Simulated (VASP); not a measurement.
Wanted: the native input for a VASP 6.6.1 run.

```yaml
Task: relaxation of cell and atoms
Functional: PBEsol
Dispersion: D3(BJ)
Potentials_or_basis: VASP PAW PBE potentials, release 64 (In_d, As)
Cutoff: 500 eV
k_mesh: 10 × 10 × 10
Occupations: gaussian, width 0.02 eV
Spin: no spin polarisation
Target_pressure: 25 GPa
Dipole_correction: no
Further_INCAR_settings: ALGO = Normal; EDIFF = 1e-07; IBRION = 2; EDIFFG = -0.004; NSW = 70; ISIF = 3
```

The structure of InAs lies in POSCAR:

```
InAs
1.0
    0.0000000000      2.7830566722      2.7830566722
    2.7830566722      0.0000000000      2.7830566722
    2.7830566722      2.7830566722      0.0000000000
In As
1 1
Direct
    0.0000000000      0.0000000000      0.0000000000
    0.2500000000      0.2500000000      0.2500000000
```

The input as run:

INCAR

```
SYSTEM = InAs
PREC = Accurate
ENCUT = 500
EDIFF = 1E-7
ISMEAR = 0
SIGMA = 0.02
LREAL = .FALSE.
LASPH = .TRUE.
NELM = 120
ALGO = Normal
ISIF = 3
LWAVE = .FALSE.
LCHARG = .FALSE.
GGA = PS
IVDW = 12
IBRION = 2
NSW = 70
EDIFFG = -0.004
PSTRESS = 250.0
GGA_COMPAT = .FALSE.
NELMIN = 4
```

KPOINTS

```
Automatic mesh
0
G
  10 10 10
  0 0 0
```

Potentials or basis: VASP PAW PBE potentials, release 64 (In_d, As).

Launch:

```bash
$ cat potpaw_PBE.64/In_d/POTCAR potpaw_PBE.64/As/POTCAR > POTCAR
$ mpirun -np 1 vasp_std > vasp.out
```

Results of the run:

| Property | Result |
| --- | --- |
| Relaxed volume | 21.59 Å³/atom |
| Relaxed cell | a = 3.938 Å, b = 3.938 Å, c = 3.938 Å, α = 60.00°, β = 60.00°, γ = 60.00° |
| Space group after relaxing (to 0.1 Å) | F-43m (No. 216) |
| Energy change on relaxing (the run minimises the enthalpy) | -5.6 meV/atom |
| Ionic steps | 3 |
| Pressure after relaxing | 25.0 GPa |
| Band gap on the k mesh | 0.92 eV (least direct gap 0.94 eV) |
| Dispersion energy per atom | -0.403 eV |

Caveat: the cell is relaxed towards a set pressure, so the run minimises the enthalpy, not the energy; the PAW data sets were made with another functional, which shifts forces and pressure a little; spin-orbit coupling is left out, which moves the levels of the heavy elements.

Wall time 46 s on 1 thread of Intel Xeon 8481C (shared host), peak memory 0.2 GiB.
